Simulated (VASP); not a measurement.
# LiCl (Fm-3m) in VASP: further runs

The runs below take LiCl through single point, with PBE.

Everything below comes from runs of VASP 6.6.1. Logs are shortened: lines on timing, memory, paths and dates and some standing lists are left out, and cuts for length are marked.

## 1. The cell of the first run

The structure is cubic, space group Fm-3m (No. 225). Conventional cell: a = 5.141 Å, b = 5.141 Å, c = 5.141 Å, α = 90.00°, β = 90.00°, γ = 90.00°. Li (site symmetry m-3m) has 6 Cl at 2.57 Å within 3.4 Å. Cl (site symmetry m-3m) has 6 Li at 2.57 Å within 3.4 Å.

## 2. Single point, PBE

INCAR

```
ALGO     = Normal         # electronic algorithm
EDIFF    = 1E-6           # SCF threshold, eV
ENCUT    = 750            # plane-wave cutoff, eV
GGA      = PE             # functional
GGA_COMPAT= False        
ISIF     = 2              # what is computed and relaxed
ISMEAR   = 0              # smearing method
LASPH    = True           # aspherical terms in the spheres
LCHARG   = False          # write CHGCAR
LREAL    = False          # projectors in reciprocal space
LWAVE    = False          # write WAVECAR
NBANDS   = 12             # bands
NELM     = 120            # most SCF steps
PREC     = Accurate       # precision mode
SIGMA    = 0.1            # smearing width, eV
```

KPOINTS

```
k-points
0
Gamma
  6 6 6
```

POSCAR

```
LiCl
1.0
    0.0000000000      2.5706905521      2.5706905521
    2.5706905521      0.0000000000      2.5706905521
    2.5706905521      2.5706905521      0.0000000000
Li Cl
1 1
Direct
    0.0000000000      0.0000000000      0.0000000000
    0.5000000000      0.5000000000      0.5000000000
```

Potentials or basis: VASP PAW PBE potentials, release 64 (Li_sv, Cl).

Launch:

```console
cat potpaw_PBE.64/Li_sv/POTCAR potpaw_PBE.64/Cl/POTCAR > POTCAR
mpirun -np 1 vasp_std > vasp.out
```

OUTCAR:

```text
EDIFF = 1E-6
   ENCUT = 750
   GGA = PE
   ISIF = 2
   ISMEAR = 0
   LASPH = True
   LREAL = False
   NELM = 120
   PREC = Accurate

 ion  position               nearest neighbor table
   1  0.000  0.000  0.000-   2 2.57   2 2.57   2 2.57   2 2.57   2 2.57   2 2.57
   2  0.500  0.500  0.500-   1 2.57   1 2.57   1 2.57   1 2.57   1 2.57   1 2.57

  LATTYP: Found a face centered cubic cell.
 ALAT       =     5.1413811042

  Lattice vectors:

 A1 = (   0.0000000000,   2.5706905521,   2.5706905521)
 A2 = (   2.5706905521,   0.0000000000,   2.5706905521)
 A3 = (   2.5706905521,   2.5706905521,   0.0000000000)

Analysis of symmetry for initial positions (statically):
[... 33 lines left out ...]
                                     Primitive cell

  volume of cell :      33.9766

  direct lattice vectors                    reciprocal lattice vectors
     0.000000000  2.570690552  2.570690552    -0.194500267  0.194500267  0.194500267
     2.570690552  0.000000000  2.570690552     0.194500267 -0.194500267  0.194500267
     2.570690552  2.570690552  0.000000000     0.194500267  0.194500267 -0.194500267

  length of vectors
     3.635505443  3.635505443  3.635505443     0.336884345  0.336884345  0.336884345

  position of ions in fractional coordinates (direct lattice)
     0.000000000  0.000000000  0.000000000
     0.500000000  0.500000000  0.500000000

  ion indices of the primitive-cell ions
   primitive index   ion index
                 1           1
                 2           2

----------------------------------------------------------------------------------------

 KPOINTS: k-points

Automatic generation of k-mesh.
 Grid dimensions read from file:
 generate k-points for:    6    6    6

 Generating k-lattice:

  Cartesian coordinates                     Fractional coordinates (reciprocal lattice)
    -0.032416711  0.032416711  0.032416711     0.166666667  0.000000000  0.000000000
     0.032416711 -0.032416711  0.032416711     0.000000000  0.166666667  0.000000000
     0.032416711  0.032416711 -0.032416711     0.000000000  0.000000000  0.166666667

  Length of vectors
     0.056147391  0.056147391  0.056147391

  Shift w.r.t. Gamma in fractional coordinates (k-lattice)
     0.000000000  0.000000000  0.000000000

 Subroutine IBZKPT returns following result:
 ===========================================

 Found     16 irreducible k-points:

 Following reciprocal coordinates:
            Coordinates               Weight
  0.000000  0.000000  0.000000      1.000000
  0.166667  0.000000  0.000000      8.000000
  0.333333  0.000000  0.000000      8.000000
  0.500000  0.000000  0.000000      4.000000
  0.166667  0.166667  0.000000      6.000000
  0.333333  0.166667  0.000000     24.000000
[... 8 lines left out ...]
 -0.333333  0.333333  0.166667     24.000000
 -0.333333  0.500000  0.166667     12.000000
   k-points           NKPTS =     16   k-points in BZ     NKDIM =     16   number of bands    NBANDS=     12
   number of dos      NEDOS =    301   number of ions     NIONS =      2
   total plane-waves  NPLWV =  32768
   dimension x,y,z NGX =    32 NGY =   32 NGZ =   32
   dimension x,y,z NGXF=    64 NGYF=   64 NGZF=   64
   ions per type =               1   1
   NGX,Y,Z   is equivalent  to a cutoff of  14.63, 14.63, 14.63 a.u.
   NGXF,Y,Z  is equivalent  to a cutoff of  29.27, 29.27, 29.27 a.u.
 SYSTEM =  unknown system
   PREC   = accura    normal or accurate (medium, high low for compatibility)
   ISTART =      0    job   : 0-new  1-cont  2-samecut
   ICHARG =      2    charge: 1-file 2-atom 10-const
   ISPIN  =      1    spin polarized calculation?
   LNONCOLLINEAR =      F non collinear calculations
   LSORBIT =      F    spin-orbit coupling
   LASPH  =      T    aspherical Exc in radial PAW
   ENCUT  =  750.0 eV  55.12 Ry    7.42 a.u.   8.12  8.12  8.12*2*pi/ulx,y,z
   NELM   =    120;   NELMIN=  2; NELMDL= -5     # of ELM steps
   EDIFF  = 0.1E-05   stopping-criterion for ELM
   LREAL  =      F    real-space projection
   EDIFFG = 0.1E-04   stopping-criterion for IOM
   NSW    =      0    number of steps for IOM
   IBRION =     -1    ionic relax: 0-MD 1-quasi-New 2-CG
   NFREE  =      0    steps in history (QN), initial steepest desc. (CG)
   ISIF   =      2    stress and relaxation
   ISYM   =      2    0-nonsym 1-usesym 2-fastsym
   POTIM  = 0.5000    time-step for ionic-motion
   TEBEG  =    0.0;   TEEND  =   0.0 temperature during run
   PSTRESS=    0.0 pullay stress
   NELECT =      10.0000    total number of electrons
   NUPDOWN=      -1.0000    fix difference up-down
   EMIN   =  10.00;   EMAX   =-10.00  energy-range for DOS
   EFERMI =   0.00;   METHOD = LEGACY
   ISMEAR =     0;   SIGMA  =   0.10  broadening in eV -4-tet -1-fermi 0-gaus
   EFERMI_NEDOS =   21; number of points for ismear=-14 and -15
   IALGO  =     38    algorithm
   IMIX   =      4    mixing-type and parameters
     AMIX     =   0.40;   BMIX     =  1.00
     AMIX_MAG =   1.60;   BMIX_MAG =  1.00
  volume/ion in A,a.u.               =      16.99       114.64
  Fermi-wavevector in a.u.,A,eV,Ry     =   1.088968  2.057851 16.134480  1.185851
  Thomas-Fermi vector in A             =   2.225161
   LORBIT       =      0    0 simple, 1 ext, 2 COOP (PROOUT), +10 PAW based schemes
   GGA     = PE    functional components
   LHFCALC =     F    Hartree Fock is set to
   AEXX    =    0.0000 exact exchange contribution
   IVDW    =     0    specifies the selected vdW correction
   LEPSILON=     F    determine dielectric tensor
   LRPA    =     F    only Hartree local field effects (RPA)
 non-spin polarized calculation
 Gauss-broadening in eV      SIGMA  =   0.10
  energy-cutoff  :      750.00
  volume of cell :       33.98
 maximum number of plane-waves:      1600
   NGX = 17   NGY = 17   NGZ = 17

 number of electron      10.0000002 magnetization

 Free energy of the ion-electron system (eV)
  ---------------------------------------------------
  ext. energy  EPLUGINS =         0.00000000
  ---------------------------------------------------
  free energy    TOTEN  =        -7.38360532 eV

  energy without entropy =       -7.38360532  energy(sigma->0) =       -7.38360532

 E-fermi :   0.9735     XC(G=0):  -8.7007

 val. band max:        0.5268590891   @ k =   0.0000   0.0000   0.0000
 cond. band min:       6.8212831164   @ k =   0.0000   0.0000   0.0000
 fundamental gap:      6.2944240273
 Fermi energy:         0.9734981499

 k-point     1 :       0.0000    0.0000    0.0000
  band No.  band energies     occupation
      1     -42.9996      2.00000
      2     -12.8460      2.00000
      3       0.5269      2.00000
      4       0.5269      2.00000
      5       0.5269      2.00000
      6       6.8213      0.00000
      7      12.4599      0.00000
      8      12.4599      0.00000
      9      12.4599      0.00000
     10      15.0155      0.00000
     11      15.0155      0.00000
     12      15.0390      0.00000

 k-point     2 :       0.1667    0.0000    0.0000
  band No.  band energies     occupation
      1     -42.9990      2.00000
      2     -12.7175      2.00000
      3      -0.3244      2.00000
      4       0.4585      2.00000
      5       0.4585      2.00000
      6       7.5115      0.00000
      7      11.4278      0.00000
      8      12.0197      0.00000
      9      12.0197      0.00000
     10      13.7067      0.00000
     11      13.7067      0.00000
     12      15.6593      0.00000

 k-point     3 :       0.3333    0.0000    0.0000
  band No.  band energies     occupation
      1     -42.9977      2.00000
      2     -12.4384      2.00000
      3      -1.6727      2.00000
      4       0.3324      2.00000
      5       0.3324      2.00000
      6       7.5764      0.00000
      7      10.5635      0.00000
      8      10.5635      0.00000
      9      12.1927      0.00000
     10      15.5879      0.00000
     11      15.5879      0.00000
     12      16.4622      0.00000

 k-point     4 :       0.5000    0.0000    0.0000
  band No.  band energies     occupation
      1     -42.9970      2.00000
      2     -12.2855      2.00000
      3      -2.2585      2.00000
      4       0.2741      2.00000
      5       0.2741      2.00000
      6       7.2798      0.00000
      7      10.0248      0.00000
      8      10.0248      0.00000
      9      13.4250      0.00000
     10      17.3771      0.00000
     11      17.6339      0.00000
     12      17.6339      0.00000

 k-point     5 :       0.1667    0.1667    0.0000
  band No.  band energies     occupation
      1     -42.9987      2.00000
      2     -12.6722      2.00000
      3      -0.2531      2.00000
      4       0.2252      2.00000
      5       0.2252      2.00000
      6       8.0106      0.00000
      7      10.9875      0.00000
      8      11.2319      0.00000
      9      12.6393      0.00000
     10      12.6393      0.00000
     11      15.5875      0.00000
     12      16.5876      0.00000
[... 108 lines left out ...]
      1     -42.9962      2.00000
      2     -12.0457      2.00000
      3      -2.3333      2.00000
      4      -0.5606      2.00000
      5      -0.5606      2.00000
      6       8.3855      0.00000
      7       8.8307      0.00000
      8      12.9081      0.00000
      9      14.5931      0.00000
     10      14.5931      0.00000
     11      17.5200      0.00000
     12      19.1011      0.00000

 k-point    14 :       0.5000    0.3333    0.1667
  band No.  band energies     occupation
      1     -42.9968      2.00000
      2     -12.2259      2.00000
      3      -1.6836      2.00000
      4      -0.8151      2.00000
      5      -0.0894      2.00000
      6       9.5241      0.00000
      7       9.8817      0.00000
      8      10.2045      0.00000
      9      12.3393      0.00000
     10      14.5274      0.00000
     11      18.2685      0.00000
     12      18.7811      0.00000

 k-point    15 :      -0.3333    0.3333    0.1667
  band No.  band energies     occupation
      1     -42.9964      2.00000
      2     -12.1143      2.00000
      3      -1.8117      2.00000
      4      -1.1828      2.00000
      5      -0.2481      2.00000
      6       9.4262      0.00000
      7       9.8574      0.00000
      8      11.4549      0.00000
      9      11.6446      0.00000
     10      15.7024      0.00000
     11      16.5098      0.00000
     12      18.9177      0.00000

 k-point    16 :      -0.3333    0.5000    0.1667
  band No.  band energies     occupation
      1     -42.9962      2.00000
      2     -12.0519      2.00000
      3      -1.9716      2.00000
      4      -1.1055      2.00000
      5      -0.5311      2.00000
      6       9.2372      0.00000
      7       9.9276      0.00000
      8      11.8387      0.00000
      9      11.9216      0.00000
     10      15.4084      0.00000
     11      17.7026      0.00000
     12      19.1354      0.00000

------------------------ aborting loop because EDIFF is reached ----------------------------------------

  FORCE on cell =-STRESS in cart. coord.  units (eV):
  Direction    XX          YY          ZZ          XY          YZ          ZX
  --------------------------------------------------------------------------------------
  -------------------------------------------------------------------------------------
  Total        0.0192222      0.0192222      0.0192222     -0.0000000      0.0000000     -0.0000000
  in kB        0.9064315      0.9064315      0.9064315     -0.0000000      0.0000000     -0.0000000
  external PRESSURE =       0.9064315 kB  Pullay stress =       0.0000000 kB

 VOLUME and BASIS-vectors are now :
 -----------------------------------------------------------------------------
  energy-cutoff  :      750.00
  volume of cell :       33.98
      direct lattice vectors                 reciprocal lattice vectors
     0.000000000  2.570690552  2.570690552    -0.194500267  0.194500267  0.194500267
     2.570690552  0.000000000  2.570690552     0.194500267 -0.194500267  0.194500267
     2.570690552  2.570690552  0.000000000     0.194500267  0.194500267 -0.194500267

 POSITION                                       TOTAL-FORCE (eV/Angst)
 -----------------------------------------------------------------------------------
      0.00000      0.00000      0.00000        -0.000000      0.000000      0.000000
      2.57069      2.57069      2.57069         0.000000     -0.000000      0.000000
 -----------------------------------------------------------------------------------
    total drift:                               -0.000000     -0.000000      0.000000

  FREE ENERGIE OF THE ION-ELECTRON SYSTEM (eV)
  ---------------------------------------------------
  free  energy   TOTEN  =        -7.3836053180 eV

  energy  without entropy=       -7.3836053180  energy(sigma->0) =       -7.38360532
```

Wall time 17 s (1 thread of Intel Xeon 8259CL, shared host); peak memory 0.17 GiB.

What came out:

| Item | Value |
| --- | --- |
| Free energy | -7.3836 eV |
| Pressure | 0.1 GPa |
| Band gap on the k mesh | 6.29 eV, direct |

Levels at points of the mesh, in eV from the valence-band top:
```
           k point  band 1  band 2  band 3  band 4  band 5  band 6  band 7  band 8  band 9  band 10
(0.00, 0.00, 0.00)  -43.53  -13.37    0.00    0.00    0.00    6.29   11.93   11.93   11.93    14.49
(0.50, 0.00, 0.00)  -43.52  -12.81   -2.79   -0.25   -0.25    6.75    9.50    9.50   12.90    16.85
(0.50, 0.50, 0.00)  -43.52  -12.57   -2.86   -1.09   -1.09    7.86    8.30   12.38   14.07    14.07
```

A k mesh can miss the band edges.

## 3. Single point, PBE

This run uses another cell than the first one, of 17.05 Å³/atom, 1.004 times its volume.

INCAR

```
PREC = Accurate
ENCUT = 750
EDIFF = 1E-6
ISMEAR = 0
SIGMA = 0.02
LREAL = F
LASPH = T
NELM = 120
ALGO = Normal
ISIF = 2
LWAVE = F
LCHARG = F
GGA = PE
NBANDS = 12
GGA_COMPAT = F
```

KPOINTS

```
Automatic mesh
0
Gamma
  8 8 8
```

POSCAR

```
LiCl
1.0
    0.0000000000      2.5737433659      2.5737433659
    2.5737433659      0.0000000000      2.5737433659
    2.5737433659      2.5737433659      0.0000000000
Li Cl
1 1
Direct
    0.0000000000      0.0000000000      0.0000000000
    0.5000000000      0.5000000000      0.5000000000
```

Potentials or basis: VASP PAW PBE potentials, release 64 (Li_sv, Cl).

Launch:

```console
cat potpaw_PBE.64/Li_sv/POTCAR potpaw_PBE.64/Cl/POTCAR > POTCAR
mpirun -np 1 vasp_std > vasp.out
```

OUTCAR:

```text
PREC = Accurate
   ENCUT = 750
   EDIFF = 1E-6
   ISMEAR = 0
   LREAL = F
   LASPH = T
   NELM = 120
   ISIF = 2
   GGA = PE

 ion  position               nearest neighbor table
   1  0.000  0.000  0.000-   2 2.57   2 2.57   2 2.57   2 2.57   2 2.57   2 2.57
   2  0.500  0.500  0.500-   1 2.57   1 2.57   1 2.57   1 2.57   1 2.57   1 2.57

  LATTYP: Found a face centered cubic cell.
 ALAT       =     5.1474867318

  Lattice vectors:

 A1 = (   0.0000000000,   2.5737433659,   2.5737433659)
 A2 = (   2.5737433659,   0.0000000000,   2.5737433659)
[... 538 lines left out ...]
      8      11.0252      0.00000
      9      12.1847      0.00000
     10      15.9848      0.00000
     11      16.5561      0.00000
     12      18.6178      0.00000

 [... further k-points ...]
[... 5 lines left out ...]
  --------------------------------------------------------------------------------------
  -------------------------------------------------------------------------------------
  Total       -0.0055793     -0.0055793     -0.0055793     -0.0000000      0.0000000      0.0000000
  in kB       -0.2621609     -0.2621609     -0.2621609     -0.0000000      0.0000000      0.0000000
  external PRESSURE =      -0.2621609 kB  Pullay stress =       0.0000000 kB

 VOLUME and BASIS-vectors are now :
 -----------------------------------------------------------------------------
  energy-cutoff  :      750.00
  volume of cell :       34.10
      direct lattice vectors                 reciprocal lattice vectors
     0.000000000  2.573743366  2.573743366    -0.194269563  0.194269563  0.194269563
     2.573743366  0.000000000  2.573743366     0.194269563 -0.194269563  0.194269563
     2.573743366  2.573743366  0.000000000     0.194269563  0.194269563 -0.194269563

 POSITION                                       TOTAL-FORCE (eV/Angst)
 -----------------------------------------------------------------------------------
      0.00000      0.00000      0.00000         0.000000      0.000000      0.000000
      2.57374      2.57374      2.57374         0.000000     -0.000000     -0.000000
 -----------------------------------------------------------------------------------
    total drift:                                0.000000      0.000000      0.000000

  FREE ENERGIE OF THE ION-ELECTRON SYSTEM (eV)
  ---------------------------------------------------
  free  energy   TOTEN  =        -7.3837632887 eV

  energy  without entropy=       -7.3837632887  energy(sigma->0) =       -7.38376329
```

It took 37 s on 1 thread of Intel Xeon 8259CL, shared host; peak memory 0.2 GiB.

What came out:

```yaml
Free_energy: -7.3838 eV
Pressure: 0.0 GPa
Band_gap_on_the_k_mesh: 6.27 eV, direct
```

Levels at points of the mesh, in eV from the valence-band top:
```
           k point  band 2  band 3  band 4  band 5  band 6  band 7  band 8  band 9
(0.00, 0.00, 0.00)  -13.36    0.00    0.00    0.00    6.27   11.93   11.93   11.93
(0.50, 0.00, 0.00)  -12.80   -2.77   -0.25   -0.25    6.75    9.50    9.50   12.86
(0.50, 0.50, 0.00)  -12.57   -2.84   -1.08   -1.08    7.85    8.31   12.35   14.04
```
